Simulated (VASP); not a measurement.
Write the native input for VASP 6.6.1 that does the following.

```yaml
Task: single point
Functional: PBEsol
Potentials_or_basis: VASP PAW PBE potentials, release 64 (Ba_sv, Ti_sv, O, Si, Cl)
Cutoff: 520 eV
k_mesh: 2 × 2 × 1
Occupations: fermi-dirac, width 0.05 eV
Spin: no spin polarisation
Dipole_correction: no
Further_INCAR_settings: LREAL = Auto; ALGO = Normal; EDIFF = 1e-06; NBANDS = 84
```

The structure of Ba3Ti3SiCl2O9 lies in POSCAR:

```
Ba3Ti3SiCl2O9
1.0
    5.6540340000      0.0000000000      0.0000000000
   -2.8270170000      4.8965370000      0.0000000000
    0.0000000000      0.0000000000     20.7113680000
Ba Ti O Si Cl
3 3 9 1 2
Direct
    0.0000000000      0.0000000000      0.0482826629
    0.6833985052      0.3404855309      0.1462578426
    0.3855286088      0.7279021888      0.3006464855
    0.3333376221      0.6666752442      0.1002106669
    0.0494187469      0.0330437613      0.2244516152
    0.7056566424      0.4352668018      0.3510584139
    0.4973617069      0.9947234137      0.0530626466
    0.0052660640      0.5026409481      0.0530626466
    0.4973748840      0.5026409481      0.0530626466
    0.1609017605      0.3409756732      0.1917449393
    0.7243753935      0.8424933785      0.1907261751
    0.2087979416      0.8516222792      0.1786168832
    0.9417288393      0.7674403359      0.3077054109
    0.4288087542      0.2901642528      0.3029447403
    0.9211546578      0.2782578790      0.3444147195
    0.9366869924      0.2695986980      0.4349447125
    1.4644983390      0.3752447903      0.4416849722
    0.8375169475     -0.0904312578      0.4700220671
```

The input as run:

INCAR

```
PREC = Accurate
ENCUT = 520
EDIFF = 1E-6
ISMEAR = -1
SIGMA = 0.05
LREAL = Auto
LASPH = True
NELM = 60
ALGO = Normal
ISIF = 2
LWAVE = False
LCHARG = False
GGA = PS
NBANDS = 84
```

KPOINTS

```
Automatic mesh
0
Gamma
  2 2 1
```

Potentials or basis: VASP PAW PBE potentials, release 64 (Ba_sv, Ti_sv, O, Si, Cl).

Run with:

```bash
$ cat potpaw_PBE.64/Ba_sv/POTCAR potpaw_PBE.64/Ti_sv/POTCAR potpaw_PBE.64/O/POTCAR potpaw_PBE.64/Si/POTCAR potpaw_PBE.64/Cl/POTCAR > POTCAR
$ mpirun -np 1 vasp_std > vasp.out
```

It gave:

```
Largest force          : 5.255 eV/Å
Band gap on the k mesh : 0.13 eV (least direct gap 0.44 eV)
```

Caveat: the k points lie up to 0.64 Å⁻¹ apart; there is no dipole correction, which matters where the two faces differ; the PAW data sets were made with another functional, which shifts forces and pressure a little; spin-orbit coupling is left out, which moves the levels of the heavy elements.

Run time: 14 min on 1 thread of Oxide Virtual Turin-like Processor, with other jobs on the host, peak memory 0.64 GiB.
